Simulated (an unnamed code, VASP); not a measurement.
## One calculation of Ca, two programs

```
CELL_PARAMETERS angstrom
0.00000 2.67146 2.67146
2.67146 0.00000 2.67146
2.67146 2.67146 0.00000
ATOMIC_POSITIONS crystal
Ca 0.00000 0.00000 0.00000
```

Alike in both runs: functional LDA; k mesh 13 × 13 × 13; occupations fermi-dirac, width 0.08 eV; no spin polarisation.

The unnamed code relaxed the structure, and its values are those at the end. VASP's run is a single point on that final structure, the one shown.

```csv
,VASP,unnamed code
version,VASP 6.6.1,unnamed code
potentials or method,"VASP PAW LDA potentials, release 64 (Ca_sv)","PAW with the unnamed code's default frozen-core files, scalar-relativistic"
plane-wave cutoff (eV),520,420
valence electrons in the cell,10,10
```

```csv
,VASP,unnamed code,unnamed code less VASP
pressure (GPa),0.0,0.0,0.00
```

LDA's correlation is that of Perdew and Zunger in VASP and of Perdew and Wang (1992) in the unnamed code.

Run times:

- unnamed code: 2.5 s of wall time on 1 thread of an Arm Neoverse V2, started by `dft run input.yaml --threads 1 --pin off --max-ram 3584MiB --backend cpu --events-out ev --progress --plain --runs-dir out`.

Each run was timed once on a shared host, so it is rough. The unnamed code's time covers its whole relaxation, of 2 steps. The unnamed code was a development build.
